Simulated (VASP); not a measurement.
# TiSeS in VASP: a series of runs

Aim: see how the results for TiSeS move with the level of theory and the settings. Levels: PBE-based screened hybrid with 30 % exact exchange, HSE06. Tasks: single point.

Everything below comes from runs of VASP 6.6.1. Logs are shortened: lines on timing, memory, paths and dates and some standing lists are left out, and cuts for length are marked.

## 1. The cell of the first run

The cell holds a slab with vacuum, 3 atoms: a = 3.488 Å, b = 3.488 Å, c = 30.302 Å, α = 90.00°, β = 90.00°, γ = 120.00°.

## 2. Single point, PBE-based screened hybrid with 30 % exact exchange

Contents of POSCAR:

```
TiSeS
1.0
    3.4883652942      0.0000000000      0.0000000000
   -1.7441826471      3.0210129625      0.0000000000
    0.0000000000      0.0000000000     30.3017340928
Ti S Se
1 1 1
Direct
    0.0000000000      0.0000000000      0.2999496141
    0.3333333333      0.6666666667      0.3436944745
    0.6666666667      0.3333333333      0.2473940256
```

Contents of INCAR.step1:

```
PREC     = Accurate       # precision mode
ENCUT    = 400            # plane-wave cutoff, eV
EDIFF    = 1E-5           # SCF threshold, eV
ISMEAR   = -1             # smearing method
SIGMA    = 0.02           # smearing width, eV
LREAL    = False          # projectors in reciprocal space
LASPH    = True           # aspherical terms in the spheres
NELM     = 120            # most SCF steps
ALGO     = Normal         # electronic algorithm
ISIF     = 2              # what is computed and relaxed
LWAVE    = True           # write WAVECAR
LCHARG   = False          # write CHGCAR
LDIPOL   = True         
IDIPOL   = 3            
DIPOL    = 0.5 0.5 0.297
NBANDS   = 19             # bands
GGA      = PE             # functional
GGA_COMPAT= False        
NELMDL   = -8
```

Contents of INCAR.step2:

```
PREC     = Accurate       # precision mode
ENCUT    = 400            # plane-wave cutoff, eV
EDIFF    = 1E-6           # SCF threshold, eV
ISMEAR   = -1             # smearing method
SIGMA    = 0.02           # smearing width, eV
LREAL    = False          # projectors in reciprocal space
LASPH    = True           # aspherical terms in the spheres
NELM     = 120            # most SCF steps
ALGO     = Normal         # electronic algorithm
ISIF     = 2              # what is computed and relaxed
LWAVE    = False          # write WAVECAR
LCHARG   = False          # write CHGCAR
LDIPOL   = True         
IDIPOL   = 3            
DIPOL    = 0.5 0.5 0.297
GGA      = PE             # functional
LHFCALC  = True           # exact exchange
AEXX     = 0.3            # exact-exchange fraction
HFSCREEN = 0.5            # screening, 1/A
PRECFOCK = Normal       
NBANDS   = 19             # bands
ISTART   = 1            
GGA_COMPAT= False
```

Contents of KPOINTS:

```
Automatic mesh
0
Gamma
  6 6 1
```

Potentials or basis: VASP PAW PBE potentials, release 64 (Ti_sv, S, Se).

Run with:

```sh
cat potpaw_PBE.64/Ti_sv/POTCAR potpaw_PBE.64/S/POTCAR potpaw_PBE.64/Se/POTCAR > POTCAR
cp INCAR.step1 INCAR
mpirun -np 1 vasp_std > vasp.out
cp INCAR.step2 INCAR
mpirun -np 1 vasp_std > vasp.out
```

OUTCAR:

```text
PREC = Accurate
   ENCUT = 400
   EDIFF = 1E-6
   ISMEAR = -1
   LREAL = False
   LASPH = True
   NELM = 120
   ISIF = 2
   GGA = PE
   LHFCALC = True
   AEXX = 0.3
   HFSCREEN = 0.5
   PRECFOCK = Normal
   ISTART = 1

 ion  position               nearest neighbor table
   1  0.000  0.000  0.300-   2 2.41   2 2.41   2 2.41   3 2.57   3 2.57   3 2.57
   2  0.333  0.667  0.344-   1 2.41   1 2.41   1 2.41
   3  0.667  0.333  0.247-   1 2.57   1 2.57   1 2.57

  LATTYP: Found a hexagonal cell.
 ALAT       =     3.4883652942
 C/A-ratio  =     8.6865140366

  Lattice vectors:

 A1 = (   3.4883652942,   0.0000000000,   0.0000000000)
 A2 = (  -1.7441826471,   3.0210129625,   0.0000000000)
 A3 = (   0.0000000000,   0.0000000000,  30.3017340928)

Analysis of symmetry for initial positions (statically):
=====================================================================
 Subroutine PRICEL returns:
 Original cell was already a primitive cell.

 Routine SETGRP: Setting up the symmetry group for a
 hexagonal supercell.

 Subroutine GETGRP returns: Found  6 space group operations
 (whereof  6 operations were pure point group operations)
 out of a pool of 24 trial point group operations.

The static configuration has the point symmetry C_3v.

Analysis of symmetry for dynamics (positions and initial velocities):
=====================================================================
 Subroutine PRICEL returns:
 Original cell was already a primitive cell.

 Routine SETGRP: Setting up the symmetry group for a
 hexagonal supercell.

 Subroutine GETGRP returns: Found  6 space group operations
 (whereof  6 operations were pure point group operations)
 out of a pool of 24 trial point group operations.

The dynamic configuration has the point symmetry C_3v.

 Subroutine INISYM returns: Found  6 space group operations
 (whereof  6 operations are pure point group operations),
 and found     1 'primitive' translations

----------------------------------------------------------------------------------------

                                     Primitive cell

  volume of cell :     319.3317

  direct lattice vectors                    reciprocal lattice vectors
     3.488365294  0.000000000  0.000000000     0.286667225  0.165507400  0.000000000
    -1.744182647  3.021012962  0.000000000     0.000000000  0.331014799  0.000000000
     0.000000000  0.000000000 30.301734093     0.000000000  0.000000000  0.033001412

  length of vectors
     3.488365294  3.488365294 30.301734093     0.331014799  0.331014799  0.033001412

  position of ions in fractional coordinates (direct lattice)
     0.000000000  0.000000000  0.299949614
     0.333333333  0.666666667  0.343694474
     0.666666667  0.333333333  0.247394026

  ion indices of the primitive-cell ions
   primitive index   ion index
                 1           1
                 2           2
                 3           3

----------------------------------------------------------------------------------------

 KPOINTS: Automatic mesh

Automatic generation of k-mesh.
 Grid dimensions read from file:
 generate k-points for:    6    6    1

 Generating k-lattice:

  Cartesian coordinates                     Fractional coordinates (reciprocal lattice)
     0.047777871  0.027584567  0.000000000     0.166666667  0.000000000  0.000000000
     0.000000000  0.055169133  0.000000000     0.000000000  0.166666667  0.000000000
     0.000000000  0.000000000  0.033001412     0.000000000  0.000000000  1.000000000

  Length of vectors
     0.055169133  0.055169133  0.033001412

  Shift w.r.t. Gamma in fractional coordinates (k-lattice)
     0.000000000  0.000000000  0.000000000

 Subroutine IBZKPT returns following result:
 ===========================================

 Found      7 irreducible k-points:

 Following reciprocal coordinates:
            Coordinates               Weight
  0.000000  0.000000  0.000000      1.000000
  0.166667  0.000000  0.000000      6.000000
  0.333333  0.000000  0.000000      6.000000
  0.500000 -0.000000  0.000000      3.000000
  0.166667  0.166667  0.000000      6.000000
  0.333333  0.166667  0.000000     12.000000
  0.333333  0.333333  0.000000      2.000000
   k-points           NKPTS =      7   k-points in BZ     NKDIM =     36   number of bands    NBANDS=     19
   number of dos      NEDOS =    301   number of ions     NIONS =      3
   total plane-waves  NPLWV = 115200
   dimension x,y,z NGX =    24 NGY =   24 NGZ =  200
   dimension x,y,z NGXF=    48 NGYF=   48 NGZF=  400
   ions per type =               1   1   1
   NGX,Y,Z   is equivalent  to a cutoff of  11.44, 11.44, 10.97 a.u.
   NGXF,Y,Z  is equivalent  to a cutoff of  22.88, 22.88, 21.95 a.u.
 SYSTEM =  unknown system
   PREC   = accura    normal or accurate (medium, high low for compatibility)
   ISTART =      1    job   : 0-new  1-cont  2-samecut
   ICHARG =      0    charge: 1-file 2-atom 10-const
   ISPIN  =      1    spin polarized calculation?
   LNONCOLLINEAR =      F non collinear calculations
   LSORBIT =      F    spin-orbit coupling
   LASPH  =      T    aspherical Exc in radial PAW
   ENCUT  =  400.0 eV  29.40 Ry    5.42 a.u.   5.69  5.69 49.41*2*pi/ulx,y,z
   NELM   =    120;   NELMIN=  2; NELMDL=  0     # of ELM steps
   EDIFF  = 0.1E-05   stopping-criterion for ELM
   LREAL  =      F    real-space projection
   EDIFFG = 0.1E-04   stopping-criterion for IOM
   NSW    =      0    number of steps for IOM
   IBRION =     -1    ionic relax: 0-MD 1-quasi-New 2-CG
   NFREE  =      0    steps in history (QN), initial steepest desc. (CG)
   ISIF   =      2    stress and relaxation
   ISYM   =      3    0-nonsym 1-usesym 2-fastsym
   POTIM  = 0.5000    time-step for ionic-motion
   TEBEG  =    0.0;   TEEND  =   0.0 temperature during run
   PSTRESS=    0.0 pullay stress
   NELECT =      24.0000    total number of electrons
   NUPDOWN=      -1.0000    fix difference up-down
   EMIN   =  10.00;   EMAX   =-10.00  energy-range for DOS
   EFERMI =   0.00;   METHOD = LEGACY
   ISMEAR =    -1;   SIGMA  =   0.02  broadening in eV -4-tet -1-fermi 0-gaus
   EFERMI_NEDOS =   21; number of points for ismear=-14 and -15
   IALGO  =     38    algorithm
   IMIX   =      1    mixing-type and parameters
     AMIX     =   0.40;   BMIX     =  1.00
     AMIX_MAG =   1.60;   BMIX_MAG =  1.00
  volume/ion in A,a.u.               =     106.44       718.32
  Fermi-wavevector in a.u.,A,eV,Ry     =   0.690872  1.305560  6.494126  0.477305
  Thomas-Fermi vector in A             =   1.772364
   LORBIT       =      0    0 simple, 1 ext, 2 COOP (PROOUT), +10 PAW based schemes
   GGA     = PE    functional components
   LHFCALC =     T    Hartree Fock is set to
   PRECFOCK=normal    Normal, Fast or Accurate (Low or Medium for compatibility)
   ENCUT4O =  -1.0   cutoff for four orbital integrals eV
   NKREDX  =     1    reduce k-point grid by
   NKREDY  =     1    reduce k-point grid by
   NKREDZ  =     1    reduce k-point grid by
   AEXX    =    0.3000 exact exchange contribution
   HFSCREEN=    0.5000 screening length (either q_TF or 0.3 A-1)
   HFSCREENC=   0.5000 screening length for correlation (either q_TF or 0.3 A-1)
   ENCUTFOCK=  -1.0 apply spherical cutoff to Coloumb kernel
   IVDW    =     0    specifies the selected vdW correction
   LEPSILON=     F    determine dielectric tensor
   LRPA    =     F    only Hartree local field effects (RPA)
 non-spin polarized calculation
  energy-cutoff  :      400.00
  volume of cell :      319.33
 maximum number of plane-waves:      5835
 NGX is ok and might be reduce to    24
  NGX = 18; NGY = 18; NGZ =160

 number of electron      23.9999988 magnetization

 dipolmoment           0.000000      0.000000      0.005070 electrons x Angstroem

 Free energy of the ion-electron system (eV)
  ---------------------------------------------------
  ext. energy  EPLUGINS =         0.00000000
  ---------------------------------------------------
  free energy    TOTEN  =       -21.79042811 eV

  energy without entropy =      -21.78939310  energy(sigma->0) =      -21.78991060

 E-fermi :  -3.3698     XC(G=0):  -1.9322

 val. band max:       -3.4256356300   @ k =   0.0000   0.0000   0.0000
 cond. band min:      -3.3054099434   @ k =   0.5000  -0.0000   0.0000
 fundamental gap:      0.1202256866
 Fermi energy:        -3.3697874625

 k-point     1 :       0.0000    0.0000    0.0000
  band No.  band energies     occupation
      1     -66.5964      2.00000
      2     -40.9157      2.00000
      3     -40.8759      2.00000
      4     -40.8759      2.00000
      5     -18.6536      2.00000
      6     -17.4022      2.00000
[... 11 lines left out ...]
     18       1.5179      0.00000
     19       1.8124      0.00000

 k-point     2 :       0.1667    0.0000    0.0000
  band No.  band energies     occupation
      1     -66.5936      2.00000
      2     -40.9103      2.00000
      3     -40.9050      2.00000
      4     -40.8826      2.00000
      5     -18.3351      2.00000
      6     -17.2844      2.00000
[... 11 lines left out ...]
     18       2.0785      0.00000
     19       2.2708      0.00000

 k-point     3 :       0.3333    0.0000    0.0000
  band No.  band energies     occupation
      1     -66.5880      2.00000
      2     -40.9640      2.00000
      3     -40.8983      2.00000
      4     -40.8962      2.00000
      5     -17.6085      2.00000
      6     -17.0113      2.00000
[... 11 lines left out ...]
     18       2.7170      0.00000
     19       3.4810      0.00000

 k-point     4 :       0.5000   -0.0000    0.0000
  band No.  band energies     occupation
      1     -66.5853      2.00000
      2     -40.9930      2.00000
      3     -40.9029      2.00000
      4     -40.8926      2.00000
      5     -17.2233      2.00000
      6     -16.7988      2.00000
[... 11 lines left out ...]
     18       2.7252      0.00000
     19       2.8236      0.00000

 k-point     5 :       0.1667    0.1667    0.0000
  band No.  band energies     occupation
      1     -66.5894      2.00000
      2     -40.9437      2.00000
      3     -40.9022      2.00000
      4     -40.8975      2.00000
      5     -17.8040      2.00000
      6     -17.0885      2.00000
[... 11 lines left out ...]
     18       2.9504      0.00000
     19       3.0432      0.00000

 k-point     6 :       0.3333    0.1667    0.0000
  band No.  band energies     occupation
      1     -66.5853      2.00000
      2     -40.9778      2.00000
      3     -40.9182      2.00000
      4     -40.8926      2.00000
      5     -17.2335      2.00000
      6     -16.8053      2.00000
[... 11 lines left out ...]
     18       3.3570      0.00000
     19       4.0835      0.00000

 k-point     7 :       0.3333    0.3333    0.0000
  band No.  band energies     occupation
      1     -66.5837      2.00000
      2     -40.9596      2.00000
      3     -40.9543      2.00000
      4     -40.8899      2.00000
      5     -17.0815      2.00000
      6     -16.6467      2.00000
[... 11 lines left out ...]
     18       3.9413      0.00000
     19       4.5496      0.00000

------------------------ aborting loop because EDIFF is reached ----------------------------------------

 vacuum level on the upper side and lower side of the slab       (xc-potential included)         0.045        -0.041

  FORCE on cell =-STRESS in cart. coord.  units (eV):
  Direction    XX          YY          ZZ          XY          YZ          ZX
  --------------------------------------------------------------------------------------
  -------------------------------------------------------------------------------------
  Total       -0.2372363     -0.2372363     -0.5168656      0.0000000      0.0000000      0.0000000
  in kB       -1.1902813     -1.1902813     -2.5932607      0.0000000      0.0000000      0.0000000
  external PRESSURE =      -1.6579411 kB  Pullay stress =       0.0000000 kB

 VOLUME and BASIS-vectors are now :
 -----------------------------------------------------------------------------
  energy-cutoff  :      400.00
  volume of cell :      319.33
      direct lattice vectors                 reciprocal lattice vectors
     3.488365294  0.000000000  0.000000000     0.286667225  0.165507400  0.000000000
    -1.744182647  3.021012962  0.000000000     0.000000000  0.331014799  0.000000000
     0.000000000  0.000000000 30.301734093     0.000000000  0.000000000  0.033001412

 POSITION                                       TOTAL-FORCE (eV/Angst)
 -----------------------------------------------------------------------------------
      0.00000      0.00000      9.08899        -0.000000      0.000000     -0.122921
     -0.00000      2.01401     10.41454         0.000000     -0.000000     -0.061013
      1.74418      1.00700      7.49647         0.000000      0.000000      0.183934
 -----------------------------------------------------------------------------------
    total drift:                               -0.000000     -0.000000     -0.000178

  FREE ENERGIE OF THE ION-ELECTRON SYSTEM (eV)
  ---------------------------------------------------
  free  energy   TOTEN  =       -21.7904281074 eV

  energy  without entropy=      -21.7893931020  energy(sigma->0) =      -21.78991060

 vacuum level on the upper side and lower side of the slab         2.084         1.998
```

Wall time 29 min (1 thread of Intel Xeon Platinum 8375C at 2.90GHz (Ice Lake), shared host); peak memory 0.48 GiB.

Results:

```
Free energy            : -21.7904 eV
Largest force          : 0.184 eV/Å
Band gap on the k mesh : 0.12 eV (least direct gap 0.51 eV)
```

Forces on the atoms (eV/Å):
```
Ti   0.000  0.000 -0.123
S    0.000  0.000 -0.061
Se   0.000  0.000  0.184
```

Caveat: the PAW data sets were made with another functional, which shifts forces and pressure a little.

## 3. Single point, HSE06

POSCAR is that of step 2.

Contents of INCAR.step1:

```
ALGO     = Normal         # electronic algorithm
DIPOL    = 0.5 0.5 0.297
EDIFF    = 1E-5           # SCF threshold, eV
ENCUT    = 400            # plane-wave cutoff, eV
GGA      = PE             # functional
GGA_COMPAT= F            
IDIPOL   = 3            
ISIF     = 2              # what is computed and relaxed
ISMEAR   = -1             # smearing method
LASPH    = T              # aspherical terms in the spheres
LDIPOL   = T            
LREAL    = F              # projectors in reciprocal space
LWAVE    = T              # write WAVECAR
NBANDS   = 19             # bands
NELM     = 120            # most SCF steps
NELMDL   = -8           
PREC     = Accurate       # precision mode
SIGMA    = 0.02           # smearing width, eV
```

Contents of INCAR.step2:

```
ALGO     = Normal         # electronic algorithm
DIPOL    = 0.5 0.5 0.297
EDIFF    = 1E-6           # SCF threshold, eV
ENCUT    = 400            # plane-wave cutoff, eV
GGA      = PE             # functional
GGA_COMPAT= F            
HFSCREEN = 0.2079         # screening, 1/A
IDIPOL   = 3            
ISIF     = 2              # what is computed and relaxed
ISMEAR   = -1             # smearing method
ISTART   = 1            
LASPH    = T              # aspherical terms in the spheres
LCHARG   = T              # write CHGCAR
LDIPOL   = T            
LELF     = T              # ELF
LHFCALC  = T              # exact exchange
LREAL    = F              # projectors in reciprocal space
LVACPOTAV= T            
LVHAR    = T            
LWAVE    = F              # write WAVECAR
NBANDS   = 19             # bands
NELM     = 120            # most SCF steps
PREC     = Accurate       # precision mode
PRECFOCK = Normal       
SIGMA    = 0.02           # smearing width, eV
```

Contents of KPOINTS:

```
k-points
0
Gamma
  6 6 1
```

Potentials or basis: VASP PAW PBE potentials, release 64 (Ti_sv, S, Se).

Run with:

```sh
cat potpaw_PBE.64/Ti_sv/POTCAR potpaw_PBE.64/S/POTCAR potpaw_PBE.64/Se/POTCAR > POTCAR
cp INCAR.step1 INCAR
mpirun -np 1 vasp_std > vasp.out
cp INCAR.step2 INCAR
mpirun -np 1 vasp_std > vasp.out
```

It took 62 min on 1 thread of Intel Xeon 8259CL, shared host; peak memory 0.48 GiB.

It converged, with:

```yaml
Free_energy: -23.2024 eV
Largest_force: 0.259 eV/Å
Band_gap_on_the_k_mesh: 0.37 eV (least direct gap 0.73 eV)
```

Forces in eV/Å, atoms in the order of the input:
```
Ti   0.000  0.000 -0.175
S    0.000  0.000 -0.084
Se   0.000  0.000  0.259
```

Levels at points of the mesh, in eV from the valence-band top:
```tsv
k point	band 9	band 10	band 11	band 12	band 13	band 14	band 15	band 16
(0.00, 0.00, 0.00)	-3.61	-1.95	0.00	0.00	0.73	0.73	1.57	4.00
(0.50, 0.00, 0.00)	-3.60	-3.54	-2.56	-1.73	0.37	1.91	2.35	3.90
```

Caveat: the PAW data sets were made with another functional, which shifts forces and pressure a little.
